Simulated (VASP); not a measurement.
# Na in VASP: notebook

The runs below take Na through electric field gradients, with PBEsol.

Program: VASP 6.6.1. These are calculated values, not measurements. Logs are shortened: lines on timing, memory, paths and dates and some standing lists are left out, and cuts for length are marked.

## (1) The cell of the first run

The structure is tetragonal, space group I4/mmm (No. 139). The conventional cell has a = 4.277 Å, b = 4.277 Å, c = 4.235 Å, α = 90.00°, β = 90.00°, γ = 90.00°. Na (site symmetry 4/mmm) has 14 Na at 3.69 to 4.28 Å within 4.8 Å.

## (2) Electric field gradients, PBEsol (equal xx and yy strain of +1 %)

INCAR reads:

```
SYSTEM = Na
PREC = Accurate
ENCUT = 400
EDIFF = 1E-8
ISMEAR = -1
SIGMA = 0.03
LREAL = .False.
LASPH = .True.
NELM = 120
ALGO = Normal
ISIF = 2
LWAVE = .False.
LCHARG = .False.
GGA = PS
LEFG = .True.
NBANDS = 10
GGA_COMPAT = .False.
```

KPOINTS reads:

```
Automatic mesh
0
Gamma
  11 11 11
  0 0 0
```

POSCAR reads:

```
Na
1.0
   -2.1386750000      2.1386750000      2.1175000000
    2.1386750000     -2.1386750000      2.1175000000
    2.1386750000      2.1386750000     -2.1175000000
Na
1
Direct
    0.0000000000      0.0000000000      0.0000000000
```

Potentials or basis: VASP PAW PBE potentials, release 64 (Na_pv).

Started as:

```
$ cat potpaw_PBE.64/Na_pv/POTCAR > POTCAR
$ mpirun -np 1 vasp_std > vasp.out
```

OUTCAR:

```text
SYSTEM = Na
   PREC = Accurate
   ENCUT = 400
   EDIFF = 1E-8
   ISMEAR = -1
   LREAL = .False.
   LASPH = .True.
   NELM = 120
   ISIF = 2
   GGA = PS

 ion  position               nearest neighbor table
   1  0.000  0.000  0.000-

  LATTYP: Found a body centered tetragonal cell.
 ALAT       =     4.2773500000
 C/A-ratio  =     0.9900990099

  Lattice vectors:

 A1 = (  -2.1386750000,   2.1386750000,   2.1175000000)
 A2 = (   2.1386750000,  -2.1386750000,   2.1175000000)
 A3 = (   2.1386750000,   2.1386750000,  -2.1175000000)

Analysis of symmetry for initial positions (statically):
=====================================================================
 Subroutine PRICEL returns:
 Original cell was already a primitive cell.

 Routine SETGRP: Setting up the symmetry group for a
 body centered tetragonal supercell.

 Subroutine GETGRP returns: Found 16 space group operations
 (whereof 16 operations were pure point group operations)
 out of a pool of 16 trial point group operations.

The static configuration has the point symmetry D_4h.

Analysis of symmetry for dynamics (positions and initial velocities):
=====================================================================
 Subroutine PRICEL returns:
 Original cell was already a primitive cell.

 Routine SETGRP: Setting up the symmetry group for a
 body centered tetragonal supercell.

 Subroutine GETGRP returns: Found 16 space group operations
 (whereof 16 operations were pure point group operations)
 out of a pool of 16 trial point group operations.

The dynamic configuration has the point symmetry D_4h.

 Subroutine INISYM returns: Found 16 space group operations
 (whereof 16 operations are pure point group operations),
 and found     1 'primitive' translations

----------------------------------------------------------------------------------------

                                     Primitive cell

  volume of cell :      38.7412

  direct lattice vectors                    reciprocal lattice vectors
    -2.138675000  2.138675000  2.117500000     0.000000000  0.233789613  0.236127509
     2.138675000 -2.138675000  2.117500000     0.233789613  0.000000000  0.236127509
     2.138675000  2.138675000 -2.117500000     0.233789613  0.233789613  0.000000000

  length of vectors
     3.692108850  3.692108850  3.692108850     0.332285696  0.332285696  0.330628441

  position of ions in fractional coordinates (direct lattice)
[... 120 lines left out ...]
  free energy    TOTEN  =        -1.39817219 eV

  energy without entropy =       -1.39702962  energy(sigma->0) =       -1.39760091

 E-fermi :   0.1960     XC(G=0):  -6.3864

 val. band max:        0.1789119848   @ k =  -0.1818  -0.3636   0.0909
 cond. band min:       0.2840013213   @ k =   0.1818   0.1818   0.1818
 fundamental gap:      0.1050893365
 Fermi energy:         0.1959774504

 k-point     1 :       0.0000    0.0000    0.0000
  band No.  band energies     occupation
      1     -24.6355      2.00000
      2     -24.6354      2.00000
      3     -24.6354      2.00000
      4      -3.0021      2.00000
      5      11.5348      0.00000
      6      11.6824      0.00000
      7      11.6824      0.00000
      8      12.5390      0.00000
      9      12.6845      0.00000
     10      13.0839      0.00000
[... 287 lines left out ...]
 k-point    24 :      -0.1818    0.1818    0.0000
  band No.  band energies     occupation
      1     -24.6447      2.00000
      2     -24.6386      2.00000
      3     -24.6354      2.00000
      4      -2.4434      2.00000
      5       7.5929      0.00000
      6       9.9015      0.00000
      7      10.3975      0.00000
      8      10.7551      0.00000
      9      11.5551      0.00000
     10      13.6202      0.00000

 [... further k-points ...]

------------------------ aborting loop because EDIFF is reached ----------------------------------------

  FORCE on cell =-STRESS in cart. coord.  units (eV):
  Direction    XX          YY          ZZ          XY          YZ          ZX
  --------------------------------------------------------------------------------------
  -------------------------------------------------------------------------------------
  Total       -0.1615223     -0.1615223     -0.1586950      0.0000000     -0.0000000      0.0000000
  in kB       -6.6799013     -6.6799013     -6.5629749      0.0000000     -0.0000000      0.0000000
  external PRESSURE =      -6.6409259 kB  Pullay stress =       0.0000000 kB

 VOLUME and BASIS-vectors are now :
 -----------------------------------------------------------------------------
  energy-cutoff  :      400.00
  volume of cell :       38.74
      direct lattice vectors                 reciprocal lattice vectors
    -2.138675000  2.138675000  2.117500000     0.000000000  0.233789613  0.236127509
     2.138675000 -2.138675000  2.117500000     0.233789613  0.000000000  0.236127509
     2.138675000  2.138675000 -2.117500000     0.233789613  0.233789613  0.000000000

 POSITION                                       TOTAL-FORCE (eV/Angst)
 -----------------------------------------------------------------------------------
      0.00000      0.00000      0.00000         0.000000     -0.000000     -0.000000
 -----------------------------------------------------------------------------------
    total drift:                               -0.000000      0.000000     -0.000000

  FREE ENERGIE OF THE ION-ELECTRON SYSTEM (eV)
  ---------------------------------------------------
  free  energy   TOTEN  =        -1.3981721866 eV

  energy  without entropy=       -1.3970296245  energy(sigma->0) =       -1.39760091

 Electric field gradients (V/A^2)
---------------------------------------------------------------------
 ion       V_xx      V_yy      V_zz      V_xy      V_xz      V_yz
---------------------------------------------------------------------
   1       0.003     0.003    -0.005    -0.002    -0.002    -0.002
---------------------------------------------------------------------

 Electric field gradients after diagonalization (V/A^2)
 (convention: |V_zz| > |V_xx| > |V_yy|)
----------------------------------------------------------------------
 ion       V_xx      V_yy      V_zz     asymmetry (V_yy - V_xx)/ V_zz
----------------------------------------------------------------------
   1       0.004     0.002    -0.006       0.416
----------------------------------------------------------------------

           NMR quadrupolar parameters

 Cq : quadrupolar parameter    Cq=e*Q*V_zz/h
 eta: asymmetry parameters     (V_yy - V_xx)/ V_zz
 Q  : nuclear electric quadrupole moment in mb (millibarn)
----------------------------------------------------------------------
 ion       Cq(MHz)       eta       Q (mb)
----------------------------------------------------------------------
   1      -0.000       0.416       1.000
----------------------------------------------------------------------
```

Wall time 19 s (1 thread of Intel Xeon 8481C, shared host); peak memory 0.14 GiB.

What came out:

```
Free energy                             : -1.3982 eV
Pressure                                : -0.7 GPa
Band gap on the k mesh                  : zero (an odd number of electrons rules out a gap without spin polarisation)
Largest electric field gradient by atom : under 0.05 V/Å² on every atom
```

Caveat: the cell differs from its parent crystal (equal xx and yy strain of +1 %); the PAW data sets were made with another functional, which shifts forces and pressure a little.

## (3) Electric field gradients, PBEsol (equal xy, yz and zx shear strains of -1 %)

INCAR reads:

```
ALGO     = Normal         # electronic algorithm
EDIFF    = 1E-8           # SCF threshold, eV
ENCUT    = 400            # plane-wave cutoff, eV
GGA      = PS             # functional
GGA_COMPAT= F            
ISIF     = 2              # what is computed and relaxed
ISMEAR   = -1             # smearing method
LASPH    = T              # aspherical terms in the spheres
LCHARG   = F              # write CHGCAR
LEFG     = T            
LREAL    = F              # projectors in reciprocal space
LWAVE    = F              # write WAVECAR
NBANDS   = 10             # bands
NELM     = 120            # most SCF steps
PREC     = Accurate       # precision mode
SIGMA    = 0.03           # smearing width, eV
```

KPOINTS reads:

```
k-points
0
Gamma
  11 11 11
```

POSCAR reads:

```
Na
1.0
   -2.1386750000      2.1175000000      2.1175000000
    2.1175000000     -2.1386750000      2.1175000000
    2.1175000000      2.1175000000     -2.1386750000
Na
1
Direct
    0.0000000000      0.0000000000      0.0000000000
```

Potentials or basis: VASP PAW PBE potentials, release 64 (Na_pv).

Started as:

```
$ cat potpaw_PBE.64/Na_pv/POTCAR > POTCAR
$ mpirun -np 1 vasp_std > vasp.out
```

OUTCAR:

```text
EDIFF = 1E-8
   ENCUT = 400
   GGA = PS
   ISIF = 2
   ISMEAR = -1
   LASPH = T
   LREAL = F
   NELM = 120
   PREC = Accurate

 ion  position               nearest neighbor table
   1  0.000  0.000  0.000-

  LATTYP: Found a trigonal (rhomboedric) cell.
 ALAT       =     3.6798835927
 COS(alpha) =    -0.3377371610

  Lattice vectors:

 A1 = (  -2.1386750000,   2.1175000000,   2.1175000000)
 A2 = (   2.1175000000,  -2.1386750000,   2.1175000000)
 A3 = (   2.1175000000,   2.1175000000,  -2.1386750000)

Analysis of symmetry for initial positions (statically):
=====================================================================
 Subroutine PRICEL returns:
 Original cell was already a primitive cell.

 Routine SETGRP: Setting up the symmetry group for a
 trigonal (rhombohedral) supercell.

 Subroutine GETGRP returns: Found 12 space group operations
 (whereof 12 operations were pure point group operations)
 out of a pool of 12 trial point group operations.

The static configuration has the point symmetry D_3d.

Analysis of symmetry for dynamics (positions and initial velocities):
=====================================================================
 Subroutine PRICEL returns:
 Original cell was already a primitive cell.

 Routine SETGRP: Setting up the symmetry group for a
 trigonal (rhombohedral) supercell.

 Subroutine GETGRP returns: Found 12 space group operations
 (whereof 12 operations were pure point group operations)
 out of a pool of 12 trial point group operations.

The dynamic configuration has the point symmetry D_3d.

 Subroutine INISYM returns: Found 12 space group operations
 (whereof 12 operations are pure point group operations),
 and found     1 'primitive' translations

----------------------------------------------------------------------------------------

                                     Primitive cell

  volume of cell :      37.9750

  direct lattice vectors                    reciprocal lattice vectors
    -2.138675000  2.117500000  2.117500000     0.002373260  0.237326005  0.237326005
     2.117500000 -2.138675000  2.117500000     0.237326005  0.002373260  0.237326005
     2.117500000  2.117500000 -2.138675000     0.237326005  0.237326005  0.002373260

  length of vectors
     3.679883593  3.679883593  3.679883593     0.335638046  0.335638046  0.335638046

  position of ions in fractional coordinates (direct lattice)
     0.000000000  0.000000000  0.000000000

  ion indices of the primitive-cell ions
   primitive index   ion index
                 1           1

----------------------------------------------------------------------------------------

 KPOINTS: k-points

Automatic generation of k-mesh.
 Grid dimensions read from file:
 generate k-points for:   11   11   11

 Generating k-lattice:

  Cartesian coordinates                     Fractional coordinates (reciprocal lattice)
[... 68 lines left out ...]
   POTIM  = 0.5000    time-step for ionic-motion
   TEBEG  =    0.0;   TEEND  =   0.0 temperature during run
   PSTRESS=    0.0 pullay stress
   NELECT =       7.0000    total number of electrons
   NUPDOWN=      -1.0000    fix difference up-down
   EMIN   =  10.00;   EMAX   =-10.00  energy-range for DOS
   EFERMI =   0.00;   METHOD = LEGACY
   ISMEAR =    -1;   SIGMA  =   0.03  broadening in eV -4-tet -1-fermi 0-gaus
   EFERMI_NEDOS =   21; number of points for ismear=-14 and -15
   IALGO  =     38    algorithm
   IMIX   =      4    mixing-type and parameters
     AMIX     =   0.40;   BMIX     =  1.00
     AMIX_MAG =   1.60;   BMIX_MAG =  1.00
  volume/ion in A,a.u.               =      37.97       256.27
  Fermi-wavevector in a.u.,A,eV,Ry     =   0.931698  1.760653 11.810680  0.868060
  Thomas-Fermi vector in A             =   2.058218
   LORBIT       =      0    0 simple, 1 ext, 2 COOP (PROOUT), +10 PAW based schemes
   GGA     = PS    functional components
   LHFCALC =     F    Hartree Fock is set to
   AEXX    =    0.0000 exact exchange contribution
   IVDW    =     0    specifies the selected vdW correction
   LEPSILON=     F    determine dielectric tensor
   LRPA    =     F    only Hartree local field effects (RPA)
 non-spin polarized calculation
  energy-cutoff  :      400.00
  volume of cell :       37.97
 maximum number of plane-waves:       701
   NGX = 13   NGY = 13   NGZ = 13

 number of electron       6.9999975 magnetization

 Free energy of the ion-electron system (eV)
  ---------------------------------------------------
  ext. energy  EPLUGINS =         0.00000000
  ---------------------------------------------------
  free energy    TOTEN  =        -1.39983905 eV

  energy without entropy =       -1.39870485  energy(sigma->0) =       -1.39927195

 E-fermi :   0.2521     XC(G=0):  -6.4381

 val. band max:        0.2423955867   @ k =  -0.1818  -0.3636   0.0909
 cond. band min:       0.3185748751   @ k =   0.4545   0.1818   0.1818
 fundamental gap:      0.0761792884
 Fermi energy:         0.2521006430

 k-point     1 :       0.0000    0.0000    0.0000
  band No.  band energies     occupation
      1     -24.5648      2.00000
      2     -24.5644      2.00000
      3     -24.5644      2.00000
      4      -2.9890      2.00000
      5      11.7640      0.00000
      6      11.8154      0.00000
      7      11.8154      0.00000
      8      12.8323      0.00000
      9      12.8323      0.00000
     10      13.1906      0.00000
[... 287 lines left out ...]
 k-point    24 :      -0.1818    0.1818    0.0000
  band No.  band energies     occupation
      1     -24.5741      2.00000
      2     -24.5678      2.00000
      3     -24.5646      2.00000
      4      -2.4245      2.00000
      5       7.7036      0.00000
      6       9.9872      0.00000
      7      10.4873      0.00000
      8      10.9544      0.00000
      9      11.8342      0.00000
     10      13.9709      0.00000

 [... further k-points ...]

------------------------ aborting loop because EDIFF is reached ----------------------------------------

  FORCE on cell =-STRESS in cart. coord.  units (eV):
  Direction    XX          YY          ZZ          XY          YZ          ZX
  --------------------------------------------------------------------------------------
  -------------------------------------------------------------------------------------
  Total       -0.1287109     -0.1287109     -0.1287109      0.0172684      0.0172684      0.0172684
  in kB       -5.4303550     -5.4303550     -5.4303550      0.7285600      0.7285600      0.7285600
  external PRESSURE =      -5.4303550 kB  Pullay stress =       0.0000000 kB

 VOLUME and BASIS-vectors are now :
 -----------------------------------------------------------------------------
  energy-cutoff  :      400.00
  volume of cell :       37.97
      direct lattice vectors                 reciprocal lattice vectors
    -2.138675000  2.117500000  2.117500000     0.002373260  0.237326005  0.237326005
     2.117500000 -2.138675000  2.117500000     0.237326005  0.002373260  0.237326005
     2.117500000  2.117500000 -2.138675000     0.237326005  0.237326005  0.002373260

 POSITION                                       TOTAL-FORCE (eV/Angst)
 -----------------------------------------------------------------------------------
      0.00000      0.00000      0.00000         0.000000     -0.000000      0.000000
 -----------------------------------------------------------------------------------
    total drift:                                0.000000      0.000000     -0.000000

  FREE ENERGIE OF THE ION-ELECTRON SYSTEM (eV)
  ---------------------------------------------------
  free  energy   TOTEN  =        -1.3998390459 eV

  energy  without entropy=       -1.3987048468  energy(sigma->0) =       -1.39927195

 Electric field gradients (V/A^2)
---------------------------------------------------------------------
 ion       V_xx      V_yy      V_zz      V_xy      V_xz      V_yz
---------------------------------------------------------------------
   1      -0.000    -0.000     0.000     0.046     0.046     0.046
---------------------------------------------------------------------

 Electric field gradients after diagonalization (V/A^2)
 (convention: |V_zz| > |V_xx| > |V_yy|)
----------------------------------------------------------------------
 ion       V_xx      V_yy      V_zz     asymmetry (V_yy - V_xx)/ V_zz
----------------------------------------------------------------------
   1      -0.046    -0.046     0.092       0.000
----------------------------------------------------------------------

           NMR quadrupolar parameters

 Cq : quadrupolar parameter    Cq=e*Q*V_zz/h
 eta: asymmetry parameters     (V_yy - V_xx)/ V_zz
 Q  : nuclear electric quadrupole moment in mb (millibarn)
----------------------------------------------------------------------
 ion       Cq(MHz)       eta       Q (mb)
----------------------------------------------------------------------
   1       0.000       0.000       1.000
----------------------------------------------------------------------
```

Run time: 17 s. Hardware: 1 thread of Intel Xeon (Emerald Rapids), shared host; peak memory 0.15 GiB.

What came out:

```
Free energy                             : -1.3998 eV
Pressure                                : -0.5 GPa
Band gap on the k mesh                  : zero (an odd number of electrons rules out a gap without spin polarisation)
Largest electric field gradient by atom : Na +0.09 V/Å²
```

Caveat: the cell differs from its parent crystal (equal xy, yz and zx shear strains of -1 %); without QUAD_EFG the Cq values of the log hold for a quadrupole moment of 1 mb, not for the nuclei; the PAW data sets were made with another functional, which shifts forces and pressure a little.

The gap in the log of VASP goes by the Fermi energy; the results here count the filled bands.